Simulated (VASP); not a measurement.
A run of VASP 6.6.1 is set up as follows.

File POSCAR:

```
KYSe2
1.0
    4.2952354553      0.0000000000      0.0000000000
    0.0000000000      4.2952354553      0.0000000000
    0.0000000000      0.0000000000      5.8482445412
K Se Y
1 2 1
Direct
    0.0000000000      0.0000000000      0.0000000000
    0.0000000000      0.0000000000      0.5000000000
    0.5000000000      0.5000000000      0.0000000000
    0.5000000000      0.5000000000      0.5000000000
```

INCAR.step1

```
SYSTEM = KYSe2
  PREC = Accurate
  ENCUT = 520
  ISMEAR = -1
  SIGMA = 0.03
  LREAL = .FALSE.
  LASPH = .TRUE.
  NELM = 60
  NBANDS = 24
  GGA = PE
  ALGO = Normal
  EDIFF = 1E-4
  LWAVE = .TRUE.
  LCHARG = .FALSE.
```

INCAR.step2

```
SYSTEM = KYSe2
  PREC = Accurate
  ENCUT = 520
  EDIFF = 1E-7
  ISMEAR = -1
  SIGMA = 0.03
  LREAL = .FALSE.
  LASPH = .TRUE.
  NELM = 60
  ALGO = Normal
  ISIF = 2
  LWAVE = .FALSE.
  LCHARG = .FALSE.
  METAGGA = R2SCAN
  LMIXTAU = .TRUE.
  LUSE_VDW = .TRUE.
  IVDW_NL = 2
  BPARAM = 11.95
  CPARAM = 0.0093
  NBANDS = 24
  ISTART = 1
```

KPOINTS

```
regular mesh
0
G
  6 6 4
  0 0 0
```

Potentials or basis: VASP PAW PBE potentials, release 64 (K_sv, Se, Y_sv).

Run with:

```sh
$ cat potpaw_PBE.64/K_sv/POTCAR potpaw_PBE.64/Se/POTCAR potpaw_PBE.64/Y_sv/POTCAR > POTCAR
$ cp INCAR.step1 INCAR
$ mpirun -np 1 vasp_std > vasp.out
$ cp INCAR.step2 INCAR
$ mpirun -np 1 vasp_std > vasp.out
```

Q: Predict the band gap on the k mesh.

A: 0.43 eV.

Q: Predict the pressure.

A: 0.2 GPa.

Caveat: semilocal functionals underestimate gaps, and a narrow one can read as zero; the PAW data sets were made with another functional, which shifts forces and pressure a little. A k mesh can miss the band edges.

Timing: the VASP run behind this (4 atoms in its input) needed 6.7 min on one MPI rank of Intel Xeon Platinum 8375C (Ice Lake). The host was shared with other jobs.
